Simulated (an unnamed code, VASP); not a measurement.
**Two plane-wave programs on Ga3Sb**

File INCAR:

```
ALGO = Normal ; EDIFF = 1E-7
EDIFFG = -0.01 ; ENCUT = 500
GGA = PE ; GGA_COMPAT = False
IBRION = 2 ; ISIF = 3
ISMEAR = 0 ; LASPH = True
LCHARG = False ; LREAL = False
LWAVE = False ; NELM = 120
NELMIN = 4 ; NSW = 100
PREC = Accurate ; SIGMA = 0.1
```

KPOINTS

```
k-points
0
Gamma
  12 12 8
```

Contents of POSCAR:

```
Ga3Sb
1.0
    5.0838232747      0.0000000000      0.0000000000
   -2.5419116374      4.4027201043      0.0000000000
    0.0000000000      0.0000000000      5.7315761883
Ga Sb
3 1
Direct
    0.0000000000      0.0000000000      0.5000000000
    0.3333333333      0.6666666667      0.0000000000
    0.6666666667      0.3333333333      0.0000000000
    0.0000000000      0.0000000000      0.0000000000
```

Input for the unnamed code:

```yaml
crystal:
  lattice:
    - [5.0838232747, 0.0, 0.0]
    - [-2.5419116374, 4.4027201043, 0.0]
    - [0.0, 0.0, 5.7315761883]
  atoms:
    - { symbol: Ga, position: [0.0, 0.0, 0.5] }
    - { symbol: Ga, position: [0.3333333333, 0.6666666667, 0.0] }
    - { symbol: Ga, position: [0.6666666667, 0.3333333333, 0.0] }
    - { symbol: Sb, position: [0.0, 0.0, 0.0] }
basis:
  ecutwfc: 420
kpoints:
  mp_grid: { grid: [12, 12, 8] }
hamiltonian:
  xc: pbe
scf:
  occupations: { method: gaussian, width: 0.1 }
output:
  forces: true
  stress: true
  eigenvalues: true
relax:
  adjacent_minimum: "off"
  f_tol: 0.01
  max_steps: 80
  cell: { stress_tol: 0.05 }
```

Alike in both runs: task relaxation of cell and atoms; functional PBE; k mesh 12 × 12 × 8; occupations gaussian, width 0.1 eV; no spin polarisation.

```csv
,VASP,unnamed code
version,VASP 6.6.1,unnamed code
potentials or method,"VASP PAW PBE potentials, release 64 (Ga_d, Sb)","scalar-relativistic, plane waves, PAW"
plane-wave cutoff (eV),500,420
valence electrons in the cell,44,54
```

|  | VASP | unnamed code | unnamed code less VASP |
| --- | --- | --- | --- |
| gap on the k mesh at the Fermi level, each at its own relaxed structure (eV) | none | none | - |
| relaxed volume (Å³/atom) | 32.54 | 32.51 | -0.026 |
| relaxed length of the cell vector where the two differ most in proportion (Å) | 5.178 | 5.177 | -0.0015 |

A gap of «none» marks a metal or a gap that the smearing closes. VASP's potentials hold 44 valence electrons a cell and the unnamed code's 54, so a difference there can come from the potentials and not from the codes.

Neither program's run includes spin-orbit coupling.

Cost of the runs:

- unnamed code: 110 s of wall time on 1 thread of an Intel Xeon Platinum 8259CL (Skylake/Cascade Lake), started by `dft run input.yaml --threads 1 --pin off --max-ram 2560MiB --backend cpu --events-out ev --progress --plain --runs-dir out`.

Each time is that of a single run on a shared host, so it is rough. The unnamed code's time covers its whole relaxation, of 4 steps. The unnamed code was a development build. These times show the scale of the cost.
